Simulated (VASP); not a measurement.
Write the native input for VASP 6.6.1 that does the following.

```yaml
Task: single point
Functional: PBEsol-based screened hybrid with 25 % exact exchange
Potentials_or_basis: VASP PAW PBE potentials, release 64 (Ti_sv, O)
Cutoff: 520 eV
k_mesh: 5 × 5 × 5
Occupations: fermi-dirac, width 0.05 eV
Spin: no spin polarisation
Dipole_correction: no
Grid_for_exact_exchange_PRECFOCK: Normal
Share_of_exact_exchange: 0.25
Further_INCAR_settings: ALGO = Normal; EDIFF = 1e-06; NBANDS = 16
Screening_parameter: 0.207 1/Å
```

The system is TiO.

```
CELL_PARAMETERS angstrom
0.00000 2.46929 2.46929
2.46929 0.00000 2.46929
2.46929 2.46929 0.00000
ATOMIC_POSITIONS crystal
Ti 0.00000 0.00000 0.00000
O 0.25000 0.25000 0.25000
```

One way to write it, as run:

POSCAR

```
TiO
1.0
    0.0000000000      2.4692916300      2.4692916300
    2.4692916300      0.0000000000      2.4692916300
    2.4692916300      2.4692916300      0.0000000000
Ti O
1 1
Direct
    0.0000000000      0.0000000000      0.0000000000
    0.2500000000      0.2500000000      0.2500000000
```

INCAR.step1

```
SYSTEM = TiO
PREC = Accurate ; ENCUT = 520
EDIFF = 1E-5 ; ISMEAR = -1
SIGMA = 0.05 ; LREAL = .FALSE.
LASPH = .TRUE. ; NELM = 120
ALGO = Normal ; ISIF = 2
LWAVE = .TRUE. ; LCHARG = .FALSE.
NBANDS = 16 ; GGA = PE
GGA_COMPAT = .FALSE.
```

INCAR.step2

```
SYSTEM = TiO
PREC = Accurate ; ENCUT = 520
EDIFF = 1E-6 ; ISMEAR = -1
SIGMA = 0.05 ; LREAL = .FALSE.
LASPH = .TRUE. ; NELM = 120
ALGO = Normal ; ISIF = 2
LWAVE = .FALSE. ; LCHARG = .FALSE.
GGA = PS ; LHFCALC = .TRUE.
AEXX = 0.25 ; HFSCREEN = 0.207
PRECFOCK = Normal ; NBANDS = 16
ISTART = 1 ; GGA_COMPAT = .FALSE.
```

KPOINTS

```
regular mesh
0
G
  5 5 5
  0 0 0
```

Potentials or basis: VASP PAW PBE potentials, release 64 (Ti_sv, O).

Run with:

```bash
$ cat potpaw_PBE.64/Ti_sv/POTCAR potpaw_PBE.64/O/POTCAR > POTCAR
$ cp INCAR.step1 INCAR
$ mpirun -np 1 vasp_std > vasp.out
$ cp INCAR.step2 INCAR
$ mpirun -np 1 vasp_std > vasp.out
```

It gave:

| Quantity | Value |
| --- | --- |
| Pressure | -29.2 GPa |
| Band gap on the k mesh | 0.04 eV (least direct gap 0.14 eV) |

Caveat: the k points lie up to 0.44 Å⁻¹ apart; the smearing spreads over this small gap; the PAW data sets were made with another functional, which shifts forces and pressure a little; an odd mesh through Γ misses points on the zone boundary, where band edges can lie.

Run time: 15 min on 1 thread of Oxide Virtual Turin-like Processor, with other jobs on the host, peak memory 0.23 GiB.
